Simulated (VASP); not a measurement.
# CsNdBr4 (F-43m) in VASP: further runs

Runs on CsNdBr4. Level: PBE. Tasks: single point.

All numbers are computed with VASP 6.6.1; they aren't measurements. Logs are shortened: lines on timing, memory, paths and dates and some standing lists are left out, and cuts for length are marked.

## (1) The cell of the first run

It takes space group F-43m (No. 216, cubic). Conventional cell: a = 9.426 Å, b = 9.426 Å, c = 9.426 Å, α = 90.00°, β = 90.00°, γ = 90.00°. Within 5.1 Å of Cs (site symmetry -43m) lie 12 Br at 3.85 Å and 6 Nd at 4.71 Å. Nd (site symmetry -43m) has 4 Br at 2.52 Å within 3.3 Å. Within 3.3 Å of Br (site symmetry 3m) lie 1 Nd at 2.52 Å and 3 Br at 2.54 Å.

The cell was built from a structure type or drawn by symmetry, and may not be a known phase.

## (2) Single point, PBE

INCAR

```
SYSTEM = CsNdBr4
PREC     = Accurate       ! precision mode
ENCUT    = 600            ! plane-wave cutoff, eV
EDIFF    = 1E-6           ! SCF threshold, eV
ISMEAR   = 0              ! smearing method
SIGMA    = 0.1            ! smearing width, eV
LREAL    = .FALSE.        ! projectors in reciprocal space
LASPH    = .TRUE.         ! aspherical terms in the spheres
NELM     = 200            ! most SCF steps
ALGO     = Normal         ! electronic algorithm
ISIF     = 2              ! what is computed and relaxed
LWAVE    = .FALSE.        ! write WAVECAR
LCHARG   = .TRUE.         ! write CHGCAR
GGA      = PE             ! functional
LELF     = .TRUE.         ! ELF
LVHAR    = .TRUE.       
NBANDS   = 34             ! bands
GGA_COMPAT= .FALSE.      
LMAXMIX  = 6              ! l up to which the mixer works
```

KPOINTS

```
regular mesh
0
G
  4 4 4
  0 0 0
```

POSCAR

```
CsNdBr4
1.0
    0.0000000000      4.7128269900      4.7128269900
    4.7128269900      0.0000000000      4.7128269900
    4.7128269900      4.7128269900      0.0000000000
Cs Nd Br
1 1 4
Direct
    0.2500000000      0.2500000000      0.2500000000
    0.7500000000      0.7500000000      0.7500000000
    0.9046203500      0.9046203500      0.9046203500
    0.9046203500      0.9046203500      0.2861389600
    0.9046203500      0.2861389600      0.9046203500
    0.2861389600      0.9046203500      0.9046203500
```

Potentials or basis: VASP PAW PBE potentials, release 64 (Cs_sv, Nd, Br).

Run with:

```
> cat potpaw_PBE.64/Cs_sv/POTCAR potpaw_PBE.64/Nd/POTCAR potpaw_PBE.64/Br/POTCAR > POTCAR
> mpirun -np 1 vasp_std > vasp.out
```

OUTCAR:

```text
SYSTEM = CsNdBr4
   PREC = Accurate
   ENCUT = 600
   EDIFF = 1E-6
   ISMEAR = 0
   LREAL = .FALSE.
   LASPH = .TRUE.
   NELM = 200
   ISIF = 2
   GGA = PE

 ion  position               nearest neighbor table
   1  0.250  0.250  0.250-
   2  0.750  0.750  0.750-   4 2.52   5 2.52   6 2.52   3 2.52
   3  0.905  0.905  0.905-   2 2.52   4 2.54   5 2.54   6 2.54
   4  0.905  0.905  0.286-   2 2.52   3 2.54   5 2.54   6 2.54
   5  0.905  0.286  0.905-   2 2.52   3 2.54   4 2.54   6 2.54
   6  0.286  0.905  0.905-   2 2.52   3 2.54   4 2.54   5 2.54

  LATTYP: Found a face centered cubic cell.
 ALAT       =     9.4256539800

  Lattice vectors:

 A1 = (   0.0000000000,   4.7128269900,   4.7128269900)
 A2 = (   4.7128269900,   0.0000000000,   4.7128269900)
 A3 = (   4.7128269900,   4.7128269900,   0.0000000000)

Analysis of symmetry for initial positions (statically):
=====================================================================
 Subroutine PRICEL returns:
 Original cell was already a primitive cell.

 Routine SETGRP: Setting up the symmetry group for a
 face centered cubic supercell.

 Subroutine GETGRP returns: Found 24 space group operations
 (whereof 24 operations were pure point group operations)
 out of a pool of 48 trial point group operations.

The static configuration has the point symmetry T_d .

Analysis of symmetry for dynamics (positions and initial velocities):
=====================================================================
 Subroutine PRICEL returns:
 Original cell was already a primitive cell.

 Routine SETGRP: Setting up the symmetry group for a
 face centered cubic supercell.

 Subroutine GETGRP returns: Found 24 space group operations
 (whereof 24 operations were pure point group operations)
 out of a pool of 48 trial point group operations.

The dynamic configuration has the point symmetry T_d .

 Subroutine INISYM returns: Found 24 space group operations
 (whereof 24 operations are pure point group operations),
 and found     1 'primitive' translations

----------------------------------------------------------------------------------------

                                     Primitive cell

  volume of cell :     209.3507

  direct lattice vectors                    reciprocal lattice vectors
     0.000000000  4.712826990  4.712826990    -0.106093434  0.106093434  0.106093434
     4.712826990  0.000000000  4.712826990     0.106093434 -0.106093434  0.106093434
     4.712826990  4.712826990  0.000000000     0.106093434  0.106093434 -0.106093434

  length of vectors
     6.664943846  6.664943846  6.664943846     0.183759218  0.183759218  0.183759218

  position of ions in fractional coordinates (direct lattice)
     0.250000000  0.250000000  0.250000000
     0.750000000  0.750000000  0.750000000
     0.904620350  0.904620350  0.904620350
     0.904620350  0.904620350  0.286138960
     0.904620350  0.286138960  0.904620350
     0.286138960  0.904620350  0.904620350

  ion indices of the primitive-cell ions
   primitive index   ion index
                 1           1
                 2           2
                 3           3
                 4           4
                 5           5
                 6           6

----------------------------------------------------------------------------------------

 KPOINTS: regular mesh

Automatic generation of k-mesh.
 Grid dimensions read from file:
 generate k-points for:    4    4    4

 Generating k-lattice:

  Cartesian coordinates                     Fractional coordinates (reciprocal lattice)
    -0.026523359  0.026523359  0.026523359     0.250000000  0.000000000  0.000000000
     0.026523359 -0.026523359  0.026523359     0.000000000  0.250000000  0.000000000
     0.026523359  0.026523359 -0.026523359     0.000000000  0.000000000  0.250000000

  Length of vectors
     0.045939805  0.045939805  0.045939805

  Shift w.r.t. Gamma in fractional coordinates (k-lattice)
     0.000000000  0.000000000  0.000000000

 Subroutine IBZKPT returns following result:
 ===========================================

 Found      8 irreducible k-points:

 Following reciprocal coordinates:
            Coordinates               Weight
  0.000000  0.000000  0.000000      1.000000
  0.250000  0.000000  0.000000      8.000000
  0.500000  0.000000  0.000000      4.000000
  0.250000  0.250000  0.000000      6.000000
  0.500000  0.250000  0.000000     24.000000
 -0.250000  0.250000  0.000000     12.000000
  0.500000  0.500000  0.000000      3.000000
 -0.250000  0.500000  0.250000      6.000000
   k-points           NKPTS =      8   k-points in BZ     NKDIM =      8   number of bands    NBANDS=     34
   number of dos      NEDOS =    301   number of ions     NIONS =      6
   total plane-waves  NPLWV = 157464
   dimension x,y,z NGX =    54 NGY =   54 NGZ =   54
   dimension x,y,z NGXF=   108 NGYF=  108 NGZF=  108
   ions per type =               1   1   4
   NGX,Y,Z   is equivalent  to a cutoff of  13.47, 13.47, 13.47 a.u.
   NGXF,Y,Z  is equivalent  to a cutoff of  26.94, 26.94, 26.94 a.u.
 SYSTEM =  CsNdBr4
   PREC   = accura    normal or accurate (medium, high low for compatibility)
   ISTART =      0    job   : 0-new  1-cont  2-samecut
   ICHARG =      2    charge: 1-file 2-atom 10-const
   ISPIN  =      1    spin polarized calculation?
   LNONCOLLINEAR =      F non collinear calculations
   LSORBIT =      F    spin-orbit coupling
   LASPH  =      T    aspherical Exc in radial PAW
   ENCUT  =  600.0 eV  44.10 Ry    6.64 a.u.  13.31 13.31 13.31*2*pi/ulx,y,z
   NELM   =    200;   NELMIN=  2; NELMDL= -5     # of ELM steps
   EDIFF  = 0.1E-05   stopping-criterion for ELM
   LREAL  =      F    real-space projection
   EDIFFG = 0.1E-04   stopping-criterion for IOM
   NSW    =      0    number of steps for IOM
   IBRION =     -1    ionic relax: 0-MD 1-quasi-New 2-CG
   NFREE  =      0    steps in history (QN), initial steepest desc. (CG)
   ISIF   =      2    stress and relaxation
   ISYM   =      2    0-nonsym 1-usesym 2-fastsym
   POTIM  = 0.5000    time-step for ionic-motion
   TEBEG  =    0.0;   TEEND  =   0.0 temperature during run
   PSTRESS=    0.0 pullay stress
   NELECT =      51.0000    total number of electrons
   NUPDOWN=      -1.0000    fix difference up-down
   EMIN   =  10.00;   EMAX   =-10.00  energy-range for DOS
   EFERMI =   0.00;   METHOD = LEGACY
   ISMEAR =     0;   SIGMA  =   0.10  broadening in eV -4-tet -1-fermi 0-gaus
   EFERMI_NEDOS =   21; number of points for ismear=-14 and -15
   IALGO  =     38    algorithm
   IMIX   =      4    mixing-type and parameters
     AMIX     =   0.40;   BMIX     =  1.00
     AMIX_MAG =   1.60;   BMIX_MAG =  1.00
  volume/ion in A,a.u.               =      34.89       235.46
  Fermi-wavevector in a.u.,A,eV,Ry     =   1.022445  1.932141 14.223453  1.045394
  Thomas-Fermi vector in A             =   2.156125
   LORBIT       =      0    0 simple, 1 ext, 2 COOP (PROOUT), +10 PAW based schemes
   GGA     = PE    functional components
   LHFCALC =     F    Hartree Fock is set to
   AEXX    =    0.0000 exact exchange contribution
   IVDW    =     0    specifies the selected vdW correction
   LEPSILON=     F    determine dielectric tensor
   LRPA    =     F    only Hartree local field effects (RPA)
 non-spin polarized calculation
 Gauss-broadening in eV      SIGMA  =   0.10
  energy-cutoff  :      600.00
  volume of cell :      209.35
 maximum number of plane-waves:      7046
 NGX is ok and might be reduce to    54
   NGX = 27   NGY = 27   NGZ = 27

 number of electron      51.0000005 magnetization

 Free energy of the ion-electron system (eV)
  ---------------------------------------------------
  ext. energy  EPLUGINS =         0.00000000
  ---------------------------------------------------
  free energy    TOTEN  =       -13.52411843 eV

  energy without entropy =      -13.33961126  energy(sigma->0) =      -13.43186485

 E-fermi :   3.2732     XC(G=0):  -7.8860

 val. band max:        3.2648166714   @ k =   0.5000   0.5000   0.0000
 cond. band min:       3.2795599426   @ k =   0.5000   0.5000   0.0000
 fundamental gap:      0.0147432712
 Fermi energy:         3.2732207212

 k-point     1 :       0.0000    0.0000    0.0000
  band No.  band energies     occupation
      1     -33.7646      2.00000
      2     -19.5673      2.00000
      3     -15.8580      2.00000
      4     -15.8580      2.00000
      5     -15.8580      2.00000
      6     -15.6455      2.00000
[... 26 lines left out ...]
     33       5.5020      0.00000
     34       5.5020      0.00000

 k-point     2 :       0.2500    0.0000    0.0000
  band No.  band energies     occupation
      1     -33.7646      2.00000
      2     -19.5660      2.00000
      3     -16.2186      2.00000
      4     -15.8619      2.00000
      5     -15.8619      2.00000
      6     -15.1506      2.00000
[... 26 lines left out ...]
     33       5.7837      0.00000
     34       5.9090      0.00000

 k-point     3 :       0.5000    0.0000    0.0000
  band No.  band energies     occupation
      1     -33.7645      2.00000
      2     -19.5647      2.00000
      3     -16.3819      2.00000
      4     -15.8658      2.00000
      5     -15.8658      2.00000
      6     -14.8261      2.00000
[... 26 lines left out ...]
     33       6.1432      0.00000
     34       6.1942      0.00000

 k-point     4 :       0.2500    0.2500    0.0000
  band No.  band energies     occupation
      1     -33.7646      2.00000
      2     -19.5654      2.00000
      3     -16.2790      2.00000
      4     -15.8661      2.00000
      5     -15.8661      2.00000
      6     -15.0325      2.00000
[... 26 lines left out ...]
     33       5.8106      0.00000
     34       6.3587      0.00000

 k-point     5 :       0.5000    0.2500    0.0000
  band No.  band energies     occupation
      1     -33.7645      2.00000
      2     -19.5640      2.00000
      3     -16.4237      2.00000
      4     -15.8723      2.00000
      5     -15.8700      2.00000
      6     -14.7074      2.00000
[... 26 lines left out ...]
     33       5.7608      0.00000
     34       6.4332      0.00000

 k-point     6 :      -0.2500    0.2500    0.0000
  band No.  band energies     occupation
      1     -33.7646      2.00000
      2     -19.5646      2.00000
      3     -16.3807      2.00000
      4     -15.8714      2.00000
      5     -15.8658      2.00000
      6     -14.8182      2.00000
[... 26 lines left out ...]
     33       5.6832      0.00000
     34       6.2348      0.00000

 k-point     7 :       0.5000    0.5000    0.0000
  band No.  band energies     occupation
      1     -33.7645      2.00000
      2     -19.5634      2.00000
      3     -16.4635      2.00000
      4     -15.8742      2.00000
      5     -15.8742      2.00000
      6     -14.5911      2.00000
[... 26 lines left out ...]
     33       5.6351      0.00000
     34       6.3980      0.00000

 k-point     8 :      -0.2500    0.5000    0.2500
  band No.  band energies     occupation
      1     -33.7645      2.00000
      2     -19.5635      2.00000
      3     -16.4632      2.00000
      4     -15.8748      2.00000
      5     -15.8733      2.00000
      6     -14.5907      2.00000
[... 26 lines left out ...]
     33       5.6860      0.00000
     34       6.0781      0.00000

------------------------ aborting loop because EDIFF is reached ----------------------------------------

  FORCE on cell =-STRESS in cart. coord.  units (eV):
  Direction    XX          YY          ZZ          XY          YZ          ZX
  --------------------------------------------------------------------------------------
  -------------------------------------------------------------------------------------
  Total       27.7551668     27.7551668     27.7551668     -0.0000000      0.0000000      0.0000000
  in kB      212.4124348    212.4124348    212.4124348     -0.0000000      0.0000000      0.0000000
  external PRESSURE =     212.4124348 kB  Pullay stress =       0.0000000 kB

 VOLUME and BASIS-vectors are now :
 -----------------------------------------------------------------------------
  energy-cutoff  :      600.00
  volume of cell :      209.35
      direct lattice vectors                 reciprocal lattice vectors
     0.000000000  4.712826990  4.712826990    -0.106093434  0.106093434  0.106093434
     4.712826990  0.000000000  4.712826990     0.106093434 -0.106093434  0.106093434
     4.712826990  4.712826990  0.000000000     0.106093434  0.106093434 -0.106093434

 POSITION                                       TOTAL-FORCE (eV/Angst)
 -----------------------------------------------------------------------------------
      2.35641      2.35641      2.35641         0.000000      0.000000      0.000000
      7.06924      7.06924      7.06924        -0.000000      0.000000     -0.000000
      8.52664      8.52664      8.52664        -3.793194     -3.793194     -3.793194
      5.61184      5.61184      8.52664         3.793194      3.793194     -3.793194
      5.61184      8.52664      5.61184         3.793194     -3.793194      3.793194
      8.52664      5.61184      5.61184        -3.793194      3.793194      3.793194
 -----------------------------------------------------------------------------------
    total drift:                               -0.000063     -0.000063     -0.000063

  FREE ENERGIE OF THE ION-ELECTRON SYSTEM (eV)
  ---------------------------------------------------
  free  energy   TOTEN  =       -13.5241184329 eV

  energy  without entropy=      -13.3396112587  energy(sigma->0) =      -13.43186485
```

Run time: 75 s. Hardware: 1 thread of Intel Xeon 6975P-C (Granite Rapids), shared host; peak memory 0.41 GiB.

What came out:

| Property | Result |
| --- | --- |
| Free energy | -13.5241 eV |
| Pressure | 21.2 GPa |
| Largest force | 6.570 eV/Å |
| Band gap on the k mesh | zero (an odd number of electrons rules out a gap without spin polarisation) |

Forces on the atoms (eV/Å):
```
Cs   0.000  0.000  0.000
Nd   0.000  0.000  0.000
Br  -3.793 -3.793 -3.793
Br   3.793  3.793 -3.793
Br   3.793 -3.793  3.793
Br  -3.793  3.793  3.793
```

Caveat: the cell stands under pressure; spin-orbit coupling is left out, which moves the levels of the heavy elements; an odd number of electrons without spin polarisation forces a metal; a magnetic or distorted state may lie lower; the run has no spin polarisation; semilocal functionals describe open f shells poorly, which spoils levels, moments and volumes. Spin polarisation is off, so any magnetic state and its effect on volume and gap are missing.

## (3) Single point, PBE

This run uses another cell than the first one, of 63.90 Å³/atom.

INCAR

```
PREC = Accurate
ENCUT = 600
EDIFF = 1E-6
ISMEAR = 0
SIGMA = 0.1
LREAL = F
LASPH = T
NELM = 200
ALGO = Normal
ISIF = 2
LWAVE = F
LCHARG = T
GGA = PE
LELF = T
LVHAR = T
NBANDS = 34
GGA_COMPAT = F
LMAXMIX = 6
```

KPOINTS

```
regular mesh
0
Gamma
  4 4 4
```

POSCAR

```
CsNdBr4
1.0
    0.0000000000      5.7661127731      5.7661127731
    5.7661127731      0.0000000000      5.7661127731
    5.7661127731      5.7661127731      0.0000000000
Cs Nd Br
1 1 4
Direct
    0.2500000000      0.2500000000      0.2500000000
    0.7500000000      0.7500000000      0.7500000000
    0.8865003583      0.8865003583      0.8865003583
    0.8865003583      0.8865003583      0.3404989250
    0.8865003583      0.3404989250      0.8865003583
    0.3404989250      0.8865003583      0.8865003583
```

Potentials or basis: VASP PAW PBE potentials, release 64 (Cs_sv, Nd, Br).

Run with:

```
> cat potpaw_PBE.64/Cs_sv/POTCAR potpaw_PBE.64/Nd/POTCAR potpaw_PBE.64/Br/POTCAR > POTCAR
> mpirun -np 1 vasp_std > vasp.out
```

It took 2.7 min on 1 thread of Intel Xeon 6975P-C (Granite Rapids), shared host; peak memory 0.78 GiB.

It converged, with:

- Free energy: -21.7874 eV
- Pressure: 0.1 GPa
- Largest force: 0.189 eV/Å
- Band gap on the k mesh: zero (an odd number of electrons rules out a gap without spin polarisation)

Forces in eV/Å, atoms in the order of the input:
```
Cs   0.000  0.000  0.000
Nd   0.000  0.000  0.000
Br  -0.109 -0.109 -0.109
Br   0.109  0.109 -0.109
Br   0.109 -0.109  0.109
Br  -0.109  0.109  0.109
```

Levels at points of the mesh, in eV from the Fermi level:
| k point | band 23 | band 24 | band 25 | band 26 | band 27 | band 28 |
| --- | --- | --- | --- | --- | --- | --- |
| (0.00, 0.00, 0.00) | -1.92 | -1.92 | -0.03 | 0.04 | 0.04 | 0.04 |
| (0.50, 0.00, 0.00) | -2.13 | -1.92 | 0.00 | 0.02 | 0.04 | 0.04 |
| (0.50, 0.50, 0.00) | -1.99 | -1.99 | 0.01 | 0.02 | 0.03 | 0.03 |

Caveat: spin-orbit coupling is left out, which moves the levels of the heavy elements; an odd number of electrons without spin polarisation forces a metal; a magnetic or distorted state may lie lower; the run has no spin polarisation; semilocal functionals describe open f shells poorly, which spoils levels, moments and volumes. Spin polarisation is off, so any magnetic state and its effect on volume and gap are missing.
